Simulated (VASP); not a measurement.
HoO3: single point with PBE

HoO3:

```
Ho O
1.0
     4.40111    0.00000    0.00000
     0.00000    4.40111    0.00000
     0.00000    0.00000    4.40229
Ho O
1 3
Direct
  0.50000 0.50000 0.50000
  0.50000 0.50000 0.00000
  0.00000 0.50000 0.50000
  0.50000 0.00000 0.50000
```

The cell was built from a structure type or drawn by symmetry, and may not be a known phase.

```json
{
 "Program": "VASP 6.6.1",
 "Task": "single point",
 "Functional": "PBE",
 "Potentials or basis": "VASP PAW PBE potentials, release 64 (Ho_3, O), 4f in core",
 "Cutoff": "600 eV",
 "k mesh": "4 × 4 × 4",
 "Occupations": "gaussian, width 0.1 eV",
 "Spin": "no spin polarisation",
 "Dipole correction": "no",
 "Mended": "yes",
 "Further INCAR settings": "ALGO = Normal; EDIFF = 1e-06; NBANDS = 22"
}
```

```json
{"Pressure": "0.8 GPa", "Band gap on the k mesh": "zero (an odd number of electrons rules out a gap without spin polarisation)"}
```

Stress tensor (GPa, compression positive):
```
0.82 0.00 0.00
0.00 0.82 0.00
0.00 0.00 0.68
```

Levels at points of the mesh, in eV from the Fermi level:
```csv
k point,band 9,band 10,band 11,band 12,band 13,band 14,band 15,band 16,band 17,band 18
"(0.00, 0.00, 0.00)",-0.72,-0.22,-0.22,-0.22,0.08,0.08,0.08,6.69,7.22,7.22
"(0.50, 0.00, 0.00)",-0.78,-0.76,-0.51,-0.51,-0.34,0.04,0.04,7.32,8.50,8.50
"(0.50, 0.50, 0.00)",-1.87,-0.76,-0.76,-0.52,-0.52,-0.11,0.33,8.63,8.63,9.11
"(0.00, 0.00, 0.50)",-0.78,-0.76,-0.51,-0.51,-0.34,0.04,0.04,7.32,8.49,8.49
"(0.50, 0.00, 0.50)",-1.87,-0.76,-0.76,-0.52,-0.52,-0.11,0.33,8.63,8.63,9.10
"(0.50, 0.50, 0.50)",-2.39,-1.82,-1.82,-1.82,0.33,0.33,0.33,9.67,9.67,9.67
```

It took 22 s on 1 thread of Intel(R) Xeon(R) 6975P-C (Granite Rapids), with other jobs on the host, peak memory 0.22 GiB.

Caveat: spin-orbit coupling is left out, which moves the levels of the heavy elements; the 4f electrons are frozen in the core, so they carry no moment and show no levels; an odd number of electrons without spin polarisation forces a metal; a magnetic or distorted state may lie lower; the run has no spin polarisation. With open d or f shells a metallic result of PBE can be an artefact of self-interaction; +U or a hybrid may open a gap.
